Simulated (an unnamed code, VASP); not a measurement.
Two plane-wave programs on C

Contents of INCAR:

```
SYSTEM = C
PREC     = Accurate       ! precision mode
ENCUT    = 520            ! plane-wave cutoff, eV
EDIFF    = 1E-6           ! SCF threshold, eV
ISMEAR   = 0              ! smearing method
SIGMA    = 0.05           ! smearing width, eV
LREAL    = .FALSE.        ! projectors in reciprocal space
LASPH    = .TRUE.         ! aspherical terms in the spheres
NELM     = 60             ! most SCF steps
ALGO     = Normal         ! electronic algorithm
ISIF     = 2              ! what is computed and relaxed
LWAVE    = .FALSE.        ! write WAVECAR
LCHARG   = .FALSE.        ! write CHGCAR
GGA      = CA             ! functional
NBANDS   = 36             ! bands
```

The input KPOINTS:

```
Automatic mesh
0
G
  12 12 2
  0 0 0
```

The input POSCAR:

```
C
1.0
    2.3758000000      0.0000000000      0.0000000000
   -1.1879000000      2.0575031543      0.0000000000
    0.0000000000      0.0000000000     11.6772000000
C
12
Direct
    0.0000000000      0.0000000000      0.1868599868
    0.0000000000      0.0000000000      0.6868599868
    0.0000000000      0.0000000000      0.3131400132
    0.0000000000      0.0000000000      0.8131400132
    0.3333333333      0.6666666667      0.5207718743
    0.6666666667      0.3333333333      0.0207718743
    0.3333333333      0.6666666667      0.9792281257
    0.6666666667      0.3333333333      0.4792281257
    0.3333333333      0.6666666667      0.6450609412
    0.6666666667      0.3333333333      0.1450609412
    0.3333333333      0.6666666667      0.8549390588
    0.6666666667      0.3333333333      0.3549390588
```

Input for the unnamed code:

```yaml
crystal:
  lattice:
    - [2.3758, 0.0, 0.0]
    - [-1.1879, 2.0575031543, 0.0]
    - [0.0, 0.0, 11.6772]
  atoms:
    - { symbol: C, position: [0.0, 0.0, 0.1868599868] }
    - { symbol: C, position: [0.0, 0.0, 0.6868599868] }
    - { symbol: C, position: [0.0, 0.0, 0.3131400132] }
    - { symbol: C, position: [0.0, 0.0, 0.8131400132] }
    - { symbol: C, position: [0.3333333333, 0.6666666667, 0.5207718743] }
    - { symbol: C, position: [0.6666666667, 0.3333333333, 0.0207718743] }
    - { symbol: C, position: [0.3333333333, 0.6666666667, 0.9792281257] }
    - { symbol: C, position: [0.6666666667, 0.3333333333, 0.4792281257] }
    - { symbol: C, position: [0.3333333333, 0.6666666667, 0.6450609412] }
    - { symbol: C, position: [0.6666666667, 0.3333333333, 0.1450609412] }
    - { symbol: C, position: [0.3333333333, 0.6666666667, 0.8549390588] }
    - { symbol: C, position: [0.6666666667, 0.3333333333, 0.3549390588] }
basis:
  ecutwfc: 520.0
kpoints:
  mp_grid: { grid: [12, 12, 2] }
hamiltonian:
  xc: lda
  pseudopotentials: { kind: paw, paw: { folder: soft_1 } }
scf:
  occupations: { method: gaussian, width: 0.05 }
output:
  forces: true
  stress: true
  eigenvalues: true
```

Alike in both runs: task single point; functional LDA; k mesh 12 × 12 × 2; occupations gaussian, width 0.05 eV; no spin polarisation.

|  | VASP | unnamed code |
| --- | --- | --- |
| version | VASP 6.6.1 | unnamed code |
| potentials or method | VASP PAW LDA potentials, release 64 (C), cutoff 520 eV | scalar-relativistic, plane waves, PAW |
| valence electrons in the cell | 48 | 48 |

The unnamed code gave:

| Property | Result |
| --- | --- |
| gap on the k mesh at the Fermi level (eV) | 4.88 |
| least direct gap on the mesh (eV) | 5.72 |
| rms of the force components (eV/Å) | 0.032 |

Task: What did VASP give for the same quantities?

Result: gap on the k mesh at the Fermi level (eV): 4.87; least direct gap on the mesh (eV): 5.72; rms of the force components (eV/Å): 0.033.

LDA's correlation is that of Perdew and Zunger in VASP and of Perdew and Wang (1992) in the unnamed code. Atom by atom the forces differ by 0.000 eV/Å (rms over components).

Cost of the runs:

|  | unnamed code | VASP |
| --- | --- | --- |
| wall time | 5.6 s | not given |
| run on | 2 threads | 1 core |
| processor | Arm Neoverse N1 | AMD EPYC 7R13 (Zen 3) |
| launch command | `dft run input.yaml --threads 2 --pin off --max-ram 4096MiB --backend cpu --events-out ev --progress --plain --runs-dir out` | `mpirun -np 1 vasp_std > vasp.out` |

Each run was timed once on a shared host, so it is rough. A time includes anything else that the run computed. The unnamed code was a development build. These times show the scale of the cost.
